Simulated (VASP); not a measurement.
# Si in VASP: single point with PBE

Aim: the single point of Si with PBE.

Program: VASP 6.6.1. These are calculated values, not measurements. Logs are shortened: lines on timing, memory, paths and dates and some standing lists are left out, and cuts for length are marked.

**1. The cell of the first run**

The typed cell holds 8 atoms: a = 3.911 Å, b = 3.911 Å, c = 9.566 Å, α = 85.94°, β = 85.94°, γ = 105.14°.

**2. Single point, PBE**

Contents of INCAR:

```
SYSTEM = Si
PREC = Accurate
ENCUT = 520
EDIFF = 1E-6
ISMEAR = 0
SIGMA = 0.2
LREAL = .False.
LASPH = .True.
NELM = 80
ALGO = Normal
ISIF = 2
LWAVE = .False.
LCHARG = .True.
GGA = PE
LELF = .True.
LVHAR = .True.
NBANDS = 26
```

Contents of KPOINTS:

```
Automatic mesh
0
Gamma
  6 6 2
  0 0 0
```

Contents of POSCAR:

```
Si
1.0
    3.8758020424      0.5045142855      0.1256204389
   -1.5039853314      3.6076575590      0.1248212200
    0.3051419911      0.5309524717      9.5463540563
Si
8
Direct
   -0.1908752015      0.1908414689      0.2500048564
    0.1909817797     -0.1907216290      0.7500036549
    0.3087258529      0.6904632547      0.5000085550
    0.6911644508      0.3094190700     -0.0000043954
    0.6904759263      0.3087230578      0.4999971050
    0.3094304660      0.6911787765      0.9999957430
    0.1908625097      0.8090806864      0.2499957311
    0.8092342163      0.1910153148      0.7499987497
```

Potentials or basis: VASP PAW PBE potentials, release 64 (Si).

Started as:

```sh
$ cat potpaw_PBE.64/Si/POTCAR > POTCAR
$ mpirun -np 1 vasp_std > vasp.out
```

OUTCAR:

```text
SYSTEM = Si
   PREC = Accurate
   ENCUT = 520
   EDIFF = 1E-6
   ISMEAR = 0
   LREAL = .False.
   LASPH = .True.
   NELM = 80
   ISIF = 2
   GGA = PE

 ion  position               nearest neighbor table
   1  0.809  0.191  0.250-   7 2.37   7 2.49   7 2.49   5 2.50   4 2.50
   2  0.191  0.809  0.750-   8 2.37   8 2.49   8 2.49   6 2.50   3 2.50
   3  0.309  0.690  0.500-   5 2.37   5 2.49   5 2.49   7 2.50   2 2.50
   4  0.691  0.309  1.000-   6 2.37   6 2.49   6 2.49   1 2.50   8 2.50
   5  0.690  0.309  0.500-   3 2.37   3 2.49   3 2.49   1 2.50   8 2.50
   6  0.309  0.691  1.000-   4 2.37   4 2.49   4 2.49   7 2.50   2 2.50
   7  0.191  0.809  0.250-   1 2.37   1 2.49   1 2.49   6 2.50   3 2.50
   8  0.809  0.191  0.750-   2 2.37   2 2.49   2 2.49   4 2.50   5 2.50

  LATTYP: Found a triclinic cell.
 ALAT       =     3.9105187163
 B/A-ratio  =     1.5881792600
 C/A-ratio  =     2.8556317180
 COS(alpha) =     0.0000146844
 COS(beta)  =     0.3194173576
 COS(gamma) =     0.7940775113

  Lattice vectors:

 A1 = (  -3.8758020424,  -0.5045142855,  -0.1256204389)
 A2 = (  -5.3797873738,   3.1031432735,  -0.0007992189)
 A3 = (  -2.6769587021,  -4.6431243162,  -9.7967957152)

Analysis of symmetry for initial positions (statically):
=====================================================================
 Subroutine PRICEL returns:
 Original cell was already a primitive cell.

 Routine SETGRP: Setting up the symmetry group for a
 triclinic supercell.

 Subroutine GETGRP returns: Found  1 space group operations
 (whereof  1 operations were pure point group operations)
 out of a pool of  2 trial point group operations.

The static configuration has the point symmetry C_1 .

Analysis of symmetry for dynamics (positions and initial velocities):
=====================================================================
 Subroutine PRICEL returns:
 Original cell was already a primitive cell.

 Routine SETGRP: Setting up the symmetry group for a
 triclinic supercell.

 Subroutine GETGRP returns: Found  1 space group operations
 (whereof  1 operations were pure point group operations)
 out of a pool of  2 trial point group operations.

The dynamic configuration has the point symmetry C_1 .

 Subroutine INISYM returns: Found  1 space group operations
 (whereof  1 operations are pure point group operations),
 and found     1 'primitive' translations

----------------------------------------------------------------------------------------

                                     Primitive cell

  volume of cell :     140.2499

  direct lattice vectors                    reciprocal lattice vectors
     3.875802042  0.504514285  0.125620439     0.245088993  0.102642972 -0.013542917
    -1.503985331  3.607657559  0.124821220    -0.033865080  0.263539948 -0.013575186
     0.305141991  0.530952472  9.546354056    -0.002782330 -0.004796536  0.105107744

  length of vectors
     3.910518716  3.910593980  9.565976057     0.266059401  0.266053442  0.105253912

  position of ions in fractional coordinates (direct lattice)
     0.809124799  0.190841469  0.250004856
     0.190981780  0.809278371  0.750003655
     0.308725853  0.690463255  0.500008555
     0.691164451  0.309419070  0.999995605
     0.690475926  0.308723058  0.499997105
     0.309430466  0.691178777  0.999995743
     0.190862510  0.809080686  0.249995731
     0.809234216  0.191015315  0.749998750

  ion indices of the primitive-cell ions
   primitive index   ion index
                 1           1
                 2           2
                 3           3
                 4           4
                 5           5
                 6           6
                 7           7
                 8           8

----------------------------------------------------------------------------------------

 KPOINTS: Automatic mesh

Automatic generation of k-mesh.
 Grid dimensions read from file:
 generate k-points for:    6    6    2

 Generating k-lattice:

  Cartesian coordinates                     Fractional coordinates (reciprocal lattice)
     0.040848166  0.017107162 -0.002257153     0.166666667 -0.000000000  0.000000000
    -0.005644180  0.043923325 -0.002262531    -0.000000000  0.166666667 -0.000000000
    -0.001391165 -0.002398268  0.052553872     0.000000000  0.000000000  0.500000000

  Length of vectors
     0.044343234  0.044342240  0.052626956

  Shift w.r.t. Gamma in fractional coordinates (k-lattice)
     0.000000000  0.000000000  0.000000000

 -----------------------------------------------------------------------------
|                                                                             |
|           W    W    AA    RRRRR   N    N  II  N    N   GGGG   !!!           |
|           W    W   A  A   R    R  NN   N  II  NN   N  G    G  !!!           |
|           W    W  A    A  R    R  N N  N  II  N N  N  G       !!!           |
|           W WW W  AAAAAA  RRRRR   N  N N  II  N  N N  G  GGG   !            |
|           WW  WW  A    A  R   R   N   NN  II  N   NN  G    G                |
|           W    W  A    A  R    R  N    N  II  N    N   GGGG   !!!           |
|                                                                             |
|     Your reciprocal lattice and k-lattice belong to different lattice       |
|     classes:                                                                |
|                                                                             |
|        The reciprocal lattice is triclinic,                                 |
|        whereas your k-lattice is base-centered monoclinic.                  |
|                                                                             |
|     Results are often still useful ...                                      |
|                                                                             |
 -----------------------------------------------------------------------------

 Subroutine IBZKPT returns following result:
 ===========================================

 Found     40 irreducible k-points:

 Following reciprocal coordinates:
            Coordinates               Weight
  0.000000  0.000000  0.000000      1.000000
  0.166667  0.000000 -0.000000      2.000000
  0.333333  0.000000 -0.000000      2.000000
  0.500000  0.000000 -0.000000      1.000000
 -0.000000  0.166667 -0.000000      2.000000
  0.166667  0.166667 -0.000000      2.000000
[... 16 lines left out ...]
  0.333333  0.000000  0.500000      2.000000
  0.500000  0.000000  0.500000      1.000000
 [... further k-points ...]
   k-points           NKPTS =     40   k-points in BZ     NKDIM =     40   number of bands    NBANDS=     26
   number of dos      NEDOS =    301   number of ions     NIONS =      8
   total plane-waves  NPLWV =  64800
   dimension x,y,z NGX =    30 NGY =   30 NGZ =   72
   dimension x,y,z NGXF=    60 NGYF=   60 NGZF=  144
   ions per type =               8
   NGX,Y,Z   is equivalent  to a cutoff of  12.75, 12.75, 12.51 a.u.
   NGXF,Y,Z  is equivalent  to a cutoff of  25.51, 25.51, 25.03 a.u.
 SYSTEM =  Si
   PREC   = accura    normal or accurate (medium, high low for compatibility)
   ISTART =      0    job   : 0-new  1-cont  2-samecut
   ICHARG =      2    charge: 1-file 2-atom 10-const
   ISPIN  =      1    spin polarized calculation?
   LNONCOLLINEAR =      F non collinear calculations
   LSORBIT =      F    spin-orbit coupling
   LASPH  =      T    aspherical Exc in radial PAW
   ENCUT  =  520.0 eV  38.22 Ry    6.18 a.u.   7.27  7.27 17.79*2*pi/ulx,y,z
   NELM   =     80;   NELMIN=  2; NELMDL= -5     # of ELM steps
   EDIFF  = 0.1E-05   stopping-criterion for ELM
   LREAL  =      F    real-space projection
   EDIFFG = 0.1E-04   stopping-criterion for IOM
   NSW    =      0    number of steps for IOM
   IBRION =     -1    ionic relax: 0-MD 1-quasi-New 2-CG
   NFREE  =      0    steps in history (QN), initial steepest desc. (CG)
   ISIF   =      2    stress and relaxation
   ISYM   =      2    0-nonsym 1-usesym 2-fastsym
   POTIM  = 0.5000    time-step for ionic-motion
   TEBEG  =    0.0;   TEEND  =   0.0 temperature during run
   PSTRESS=    0.0 pullay stress
   NELECT =      32.0000    total number of electrons
   NUPDOWN=      -1.0000    fix difference up-down
   EMIN   =  10.00;   EMAX   =-10.00  energy-range for DOS
   EFERMI =   0.00;   METHOD = LEGACY
   ISMEAR =     0;   SIGMA  =   0.20  broadening in eV -4-tet -1-fermi 0-gaus
   EFERMI_NEDOS =   21; number of points for ismear=-14 and -15
   IALGO  =     38    algorithm
   IMIX   =      4    mixing-type and parameters
     AMIX     =   0.40;   BMIX     =  1.00
     AMIX_MAG =   1.60;   BMIX_MAG =  1.00
  volume/ion in A,a.u.               =      17.53       118.31
  Fermi-wavevector in a.u.,A,eV,Ry     =   1.000362  1.890411 13.615687  1.000725
  Thomas-Fermi vector in A             =   2.132714
   LORBIT       =      0    0 simple, 1 ext, 2 COOP (PROOUT), +10 PAW based schemes
   GGA     = PE    functional components
   LHFCALC =     F    Hartree Fock is set to
   AEXX    =    0.0000 exact exchange contribution
   IVDW    =     0    specifies the selected vdW correction
   LEPSILON=     F    determine dielectric tensor
   LRPA    =     F    only Hartree local field effects (RPA)
 non-spin polarized calculation
 Gauss-broadening in eV      SIGMA  =   0.20
  energy-cutoff  :      520.00
  volume of cell :      140.25
 maximum number of plane-waves:      3800
 NGX is ok and might be reduce to    30

 number of electron      31.9999996 magnetization

 Free energy of the ion-electron system (eV)
  ---------------------------------------------------
  ext. energy  EPLUGINS =         0.00000000
  ---------------------------------------------------
  free energy    TOTEN  =       -41.20402386 eV

  energy without entropy =      -41.16558151  energy(sigma->0) =      -41.18480269

 E-fermi :   7.3319     XC(G=0): -10.1746

 val. band max:        7.2664595672   @ k =   0.5000   0.5000  -0.0000
 cond. band min:       7.3371985082   @ k =   0.1667   0.1667   0.5000
 fundamental gap:      0.0707389409
 Fermi energy:         7.3319476244

 k-point     1 :       0.0000    0.0000    0.0000
  band No.  band energies     occupation
      1      -5.4500      2.00000
      2      -3.9040      2.00000
      3      -3.9040      2.00000
      4      -0.1461      2.00000
      5       1.4914      2.00000
      6       3.0277      2.00000
[... 18 lines left out ...]
     25      11.0519      0.00000
     26      11.0645      0.00000

 k-point     2 :       0.1667    0.0000   -0.0000
  band No.  band energies     occupation
      1      -5.1815      2.00000
      2      -3.7716      2.00000
      3      -3.5147      2.00000
      4      -0.1009      2.00000
      5       1.1803      2.00000
      6       1.7769      2.00000
[... 18 lines left out ...]
     25      11.0234      0.00000
     26      11.6945      0.00000

 k-point     3 :       0.3333    0.0000   -0.0000
  band No.  band energies     occupation
      1      -4.3836      2.00000
      2      -3.1456      2.00000
      3      -2.6230      2.00000
      4      -1.3751      2.00000
      5      -0.0626      2.00000
      6       0.8514      2.00000
[... 572 lines left out ...]
 k-point    23 :       0.3333    0.0000    0.5000
  band No.  band energies     occupation
      1      -4.1320      2.00000
      2      -3.8719      2.00000
      3      -1.7475      2.00000
      4      -1.0838      2.00000
      5      -0.6076      2.00000
      6      -0.0952      2.00000
[... 18 lines left out ...]
     25      12.2644      0.00000
     26      12.5555      0.00000

 k-point    24 :       0.5000    0.0000    0.5000
  band No.  band energies     occupation
      1      -2.9319      2.00000
      2      -2.9300      2.00000
      3      -2.5279      2.00000
      4      -2.5267      2.00000
      5      -0.0250      2.00000
      6      -0.0235      2.00000
[... 18 lines left out ...]
     25      11.9345      0.00000
     26      11.9353      0.00000

 [... further k-points ...]

------------------------ aborting loop because EDIFF is reached ----------------------------------------

  FORCE on cell =-STRESS in cart. coord.  units (eV):
  Direction    XX          YY          ZZ          XY          YZ          ZX
  --------------------------------------------------------------------------------------
  -------------------------------------------------------------------------------------
  Total       -0.0794449     -0.0829812     -0.0073554     -0.0023730      0.0103344      0.0044971
  in kB       -0.9075576     -0.9479554     -0.0840262     -0.0271090      0.1180573      0.0513732
  external PRESSURE =      -0.6465131 kB  Pullay stress =       0.0000000 kB

 VOLUME and BASIS-vectors are now :
 -----------------------------------------------------------------------------
  energy-cutoff  :      520.00
  volume of cell :      140.25
      direct lattice vectors                 reciprocal lattice vectors
     3.875802042  0.504514285  0.125620439     0.245088993  0.102642972 -0.013542917
    -1.503985331  3.607657559  0.124821220    -0.033865080  0.263539948 -0.013575186
     0.305141991  0.530952472  9.546354056    -0.002782330 -0.004796536  0.105107744

 POSITION                                       TOTAL-FORCE (eV/Angst)
 -----------------------------------------------------------------------------------
      2.92527      1.22945      2.51210         0.006169     -0.004309     -0.000509
     -0.24808      3.41417      7.28481        -0.006179      0.002769     -0.000480
      0.31069      2.91219      4.89823         0.006732     -0.002546      0.000814
      2.51860      1.99593      9.67176        -0.006438      0.003605     -0.000200
      2.36440      1.72760      4.89842        -0.005780      0.004599      0.001281
      0.46491      3.18060      9.67146         0.005939     -0.004601     -0.000796
     -0.40082      3.14791      2.51151        -0.006522      0.004275      0.000403
      3.07800      1.49560      7.28525         0.006079     -0.003792     -0.000513
 -----------------------------------------------------------------------------------
    total drift:                                0.000000     -0.000001     -0.000001

  FREE ENERGIE OF THE ION-ELECTRON SYSTEM (eV)
  ---------------------------------------------------
  free  energy   TOTEN  =       -41.2040238649 eV

  energy  without entropy=      -41.1655815110  energy(sigma->0) =      -41.18480269
```

Wall time 65 s (1 thread of AMD EPYC 9R45 (Zen 5), shared host); peak memory 0.25 GiB.

What came out:

```yaml
Free_energy: -41.2040 eV
Pressure: -0.1 GPa
Largest_force: 0.008 eV/Å
Band_gap_on_the_k_mesh: zero (bands 16 and 17 overlap by 3.05 eV)
```

Forces in eV/Å, atoms in the order of the input:
```
Si   0.006 -0.004 -0.001
Si  -0.006  0.003  0.000
Si   0.007 -0.003  0.001
Si  -0.006  0.004  0.000
Si  -0.006  0.005  0.001
Si   0.006 -0.005 -0.001
Si  -0.007  0.004  0.000
Si   0.006 -0.004 -0.001
```

Levels at points of the mesh, in eV from the Fermi level:
| k point | band 14 | band 15 | band 16 | band 17 | band 18 | band 19 |
| --- | --- | --- | --- | --- | --- | --- |
| (0.00, 0.00, 0.00) | -1.67 | -0.87 | -0.41 | 0.75 | 1.52 | 1.52 |
| (0.50, 0.00, 0.00) | -2.11 | 0.54 | 0.97 | 1.02 | 1.80 | 1.84 |
| (0.00, 0.50, 0.00) | -2.11 | 0.54 | 0.97 | 1.02 | 1.80 | 1.84 |
| (0.50, 0.50, 0.00) | -3.63 | -2.53 | -1.71 | -0.07 | 0.03 | 0.71 |
| (0.00, 0.00, 0.50) | -1.07 | -0.82 | -0.81 | 0.06 | 0.07 | 1.17 |
| (0.50, 0.00, 0.50) | -1.12 | 0.19 | 0.19 | 1.35 | 1.35 | 1.47 |
| (0.00, 0.50, 0.50) | -1.12 | 0.19 | 0.19 | 1.35 | 1.35 | 1.47 |
| (0.50, 0.50, 0.50) | -3.08 | -1.80 | -1.79 | -0.87 | -0.87 | 2.01 |

The gap in the log of VASP goes by the Fermi energy; the results here count the filled bands.